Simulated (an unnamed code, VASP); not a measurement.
## KBr: VASP beside the unnamed code

The input INCAR:

```
PREC = Accurate
ENCUT = 520
EDIFF = 1E-6
ISMEAR = -1
SIGMA = 0.02
LREAL = False
LASPH = True
NELM = 60
ALGO = Normal
ISIF = 2
LWAVE = False
LCHARG = True
GGA = PE
LELF = True
LVHAR = True
NBANDS = 15
```

The input KPOINTS:

```
regular mesh
0
Gamma
  6 6 6
```

File POSCAR:

```
KBr
1.0
    0.0000000000      3.1995479129      3.3305686952
    3.1995479129      0.0000000000      3.3305686952
    3.1995479129      3.1995479129      0.0000000000
K Br
1 1
Direct
    0.0000000000      0.0000000000      0.0000000000
    0.5000000000      0.5000000000      0.5000000000
```

Input for the unnamed code:

```yaml
crystal:
  lattice:
    - [0.0, 3.1995479129, 3.3305686952]
    - [3.1995479129, 0.0, 3.3305686952]
    - [3.1995479129, 3.1995479129, 0.0]
  atoms:
    - { symbol: K, position: [0.0, 0.0, 0.0] }
    - { symbol: Br, position: [0.5, 0.5, 0.5] }
kpoints:
  mp_grid: { grid: [6, 6, 6] }
  band_path:
    path:
      - [0.0, 0.0, 0.0]
      - [0.5, 0.0, 0.5]
      - [0.625, 0.25, 0.625]
      - [0.375, 0.375, 0.75]
      - [0.5, 0.5, 0.5]
      - [0.5, 0.25, 0.75]
    npoints: 1
hamiltonian:
  xc: pbe
scf:
  occupations: { method: fermi_dirac, width: 0.02 }
  n_extra_bands: 4
output:
  forces: true
  stress: true
  eigenvalues: true
```

Change from the starting cell: epitaxial_xy strain -3.1%.

Alike in both runs: task single point; functional PBE; k mesh 6 × 6 × 6; occupations fermi-dirac, width 0.02 eV; no spin polarisation.

|  | VASP | unnamed code |
| --- | --- | --- |
| version | VASP 6.6.1 | unnamed code |
| potentials or method | VASP PAW PBE potentials, release 64 (K_sv, Br) | plane waves, PAW |
| plane-wave cutoff (eV) | 520 | 420 |
| valence electrons in the cell | 16 | 16 |

VASP gave:

```
gap on the k mesh at the Fermi level (eV)                     : 4.56
pressure (GPa)                                                : 1.9
traceless stress, the component that is largest in VASP (GPa) : -1.09
```

Q: Estimate the unnamed code's values.

A: gap on the k mesh at the Fermi level (eV): 4.57; pressure (GPa): 1.8; traceless stress, the component that is largest in VASP (GPa): -1.07.
